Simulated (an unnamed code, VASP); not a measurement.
**Two plane-wave programs on B**

```xyz
12
Lattice="2.4492 1.4141 4.1817 -2.4492 1.4141 4.1817 0.0000 -2.8281 4.1817" Properties=species:S:1:pos:R:3 pbc="T T T"
B    -1.5768    0.9104    2.8211
B     0.0000   -1.8207    2.8211
B     1.5768    0.9104    2.8211
B     1.5768   -0.9104    9.7240
B    -1.5768   -0.9104    9.7240
B     0.0000    1.8207    9.7240
B    -1.0032    0.5792    4.4856
B     0.0000   -1.1583    4.4856
B     1.0032    0.5792    4.4856
B     1.0032   -0.5792    8.0595
B    -1.0032   -0.5792    8.0595
B     0.0000    1.1583    8.0595
```

Alike in both runs: task single point; functional r2SCANh; k mesh 5 × 5 × 5; occupations fermi-dirac, width 0.01 eV; no spin polarisation.

```csv
,VASP,unnamed code
version,VASP 6.6.1,unnamed code
potentials or method,"VASP PAW PBE potentials, release 64 (B)",plane-wave PAW DFT
plane-wave cutoff (eV),520,500
valence electrons in the cell,36,36
```

The unnamed code gave:

- gap on the k mesh at the Fermi level (eV): 2.07
- pressure (GPa): -2.2
- traceless stress, the component that is largest in VASP (GPa): -0.46
- rms of the force components (eV/Å): 0.080

Question: Which values does VASP return?

Answer: gap on the k mesh at the Fermi level (eV): 2.08; pressure (GPa): -1.9; traceless stress, the component that is largest in VASP (GPa): -0.51; rms of the force components (eV/Å): 0.070.

VASP's potentials were made for PBE, not for r2SCANh. Atom by atom the forces differ by 0.012 eV/Å (rms over components). The unnamed code's warnings: stress exchange threshold loose, stress scf threshold loose.

Cost of the runs:

- unnamed code: 34 s of wall time on 1 NVIDIA H100 GPU, with 2 threads of an AMD EPYC 7R13 (Zen 3).

Each run was timed once on a shared host, so it is rough. A time includes anything else that the run computed. The unnamed code was a development build. These times show the scale of the cost.
